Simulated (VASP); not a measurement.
BN: relaxation of the atoms with LDA

BN:

```xyz
2
Lattice="0.0000 1.7724 1.8010 1.7724 0.0000 1.8010 1.7724 1.7724 0.0000" Properties=species:S:1:pos:R:3 pbc="T T T"
B     0.0000    0.0000    0.0000
N     0.8862    0.8862    0.9005
```

This cell differs from its parent crystal: strained cell.

- Program: VASP 6.6.1
- Task: relaxation of the atoms
- Functional: LDA
- Potentials or basis: VASP PAW LDA potentials, release 64 (B, N)
- Cutoff: 520 eV
- k mesh: 10 × 10 × 10
- Occupations: gaussian, width 0.02 eV
- Spin: no spin polarisation
- Dipole correction: no
- Further INCAR settings: ALGO = Normal; EDIFF = 1e-07; IBRION = 2; EDIFFG = -0.002; NSW = 60

* Pressure after relaxing: 6.9 GPa
* Band gap on the k mesh: 4.24 eV (least direct gap 8.79 eV)

Stress tensor (GPa, compression positive):
```
10.38  0.00  0.00
 0.00 10.38  0.00
 0.00  0.00 -0.11
```

Final structure:
```cif
data_structure
_symmetry_space_group_name_H-M 'P 1'
_symmetry_Int_Tables_number 1
_cell_length_a 2.5268
_cell_length_b 2.5268
_cell_length_c 2.5065
_cell_angle_alpha 60.266
_cell_angle_beta 60.266
_cell_angle_gamma 59.468
_cell_volume 11.31
loop_
_atom_site_label
_atom_site_type_symbol
_atom_site_fract_x
_atom_site_fract_y
_atom_site_fract_z
_atom_site_occupancy
B1 B 0.00000 0.00000 0.00000 1
N1 N 0.25000 0.25000 0.25000 1
```

Levels at points of the mesh, in eV from the valence-band top:
```tsv
k point	band 1	band 2	band 3	band 4	band 5	band 6	band 7	band 8
(0.00, 0.00, 0.00)	-20.62	-0.17	0.00	0.00	8.79	8.79	8.91	11.09
(0.50, 0.00, 0.00)	-16.13	-11.17	-2.22	-1.96	10.39	10.84	10.98	15.40
(0.50, 0.50, 0.00)	-14.83	-9.38	-5.05	-5.05	4.54	9.59	18.28	18.28
(0.50, 0.00, 0.50)	-14.63	-9.14	-5.27	-5.27	4.24	9.20	18.18	18.44
```

Wall time 14 s on 1 thread of Intel Xeon 8481C, with other jobs on the host, peak memory 0.11 GiB.

Caveat: the cell differs from its parent crystal (strained cell). A k mesh can miss the band edges.
